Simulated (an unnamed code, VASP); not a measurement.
## TiN in VASP and in the unnamed code

Contents of POSCAR:

```
TiN
1.0
    0.0000000000      2.1441060705      2.1441060705
    2.1441060705      0.0000000000      2.1441060705
    2.1441060705      2.1441060705      0.0000000000
Ti N
1 1
Direct
    0.5000000000      0.5000000000      0.5000000000
    0.0000000000      0.0000000000      0.0000000000
```

File INCAR.step1:

```
PREC = Accurate ; ENCUT = 520
ISMEAR = 0 ; SIGMA = 0.05
LREAL = F ; LASPH = T
NELM = 150 ; ISPIN = 2
MAGMOM = 0.05 0 ; LMAXMIX = 4
NBANDS = 20 ; GGA = PE
ALGO = Normal ; EDIFF = 1E-4
LWAVE = T ; LCHARG = F
```

INCAR.step2

```
PREC = Accurate ; ENCUT = 520
EDIFF = 1E-6 ; ISMEAR = 0
SIGMA = 0.05 ; LREAL = F
LASPH = T ; NELM = 150
ALGO = Normal ; ISIF = 2
LWAVE = F ; LCHARG = F
ISPIN = 2 ; MAGMOM = 0.05 0
LORBIT = 11 ; LMAXMIX = 4
METAGGA = R2SCAN ; LMIXTAU = T
NBANDS = 20 ; ISTART = 1
```

The input KPOINTS:

```
regular mesh
0
Gamma
  14 14 14
```

Input for the unnamed code:

```yaml
crystal:
  lattice:
    - [0.0, 2.1441060705, 2.1441060705]
    - [2.1441060705, 0.0, 2.1441060705]
    - [2.1441060705, 2.1441060705, 0.0]
  atoms:
    - { symbol: Ti, position: [0.5, 0.5, 0.5], spin: 0.05 }
    - { symbol: "N", position: [0.0, 0.0, 0.0] }
basis:
  ecutwfc: 500
  ecutrho_ratio: 4
kpoints:
  mp_grid: { grid: [14, 14, 14] }
hamiltonian:
  xc: r2scan
scf:
  occupations: { method: gaussian, width: 0.05 }
output:
  forces: true
  stress: true
  eigenvalues: true
  populations: true
  write_density: true
  write_potential: true
  elf: true
  volumetric_format: npy
magnetization:
  spin_polarized: true
```

Alike in both runs: task single point; functional r2SCAN; k mesh 14 × 14 × 14; occupations gaussian, width 0.05 eV; collinear spin.

|  | VASP | unnamed code |
| --- | --- | --- |
| version | VASP 6.6.1 | unnamed code |
| potentials or method | VASP PAW PBE potentials, release 64 (Ti_sv, N) | scalar-relativistic, plane waves, PAW |
| plane-wave cutoff (eV) | 520 | 500 |
| valence electrons in the cell | 17 | 17 |

```csv
,VASP,unnamed code,unnamed code less VASP
gap on the k mesh at the Fermi level (eV),none,none,-
pressure (GPa),-9.3,-10.7,-1.35
net moment per atom (μB),0.00,0.00,0.000
```

VASP's potentials were made for PBE, not for r2SCAN. A gap of «none» marks a metal or a gap that the smearing closes. With one functional, cell and mesh, what is left measures potentials, basis and numerics. The unnamed code's warnings: seeded moment not kept, stability check not made.

Run times:

- unnamed code: 8.1 s of wall time on 2 threads of an Arm Neoverse V1, started by `dft run input.yaml --threads 2 --pin off --max-ram 2662MiB --backend cpu --events-out ev --progress --plain --runs-dir out`.

Each run was timed once on a host shared with other jobs, which can slow it. A time includes anything else that the run computed. The unnamed code was a development build.
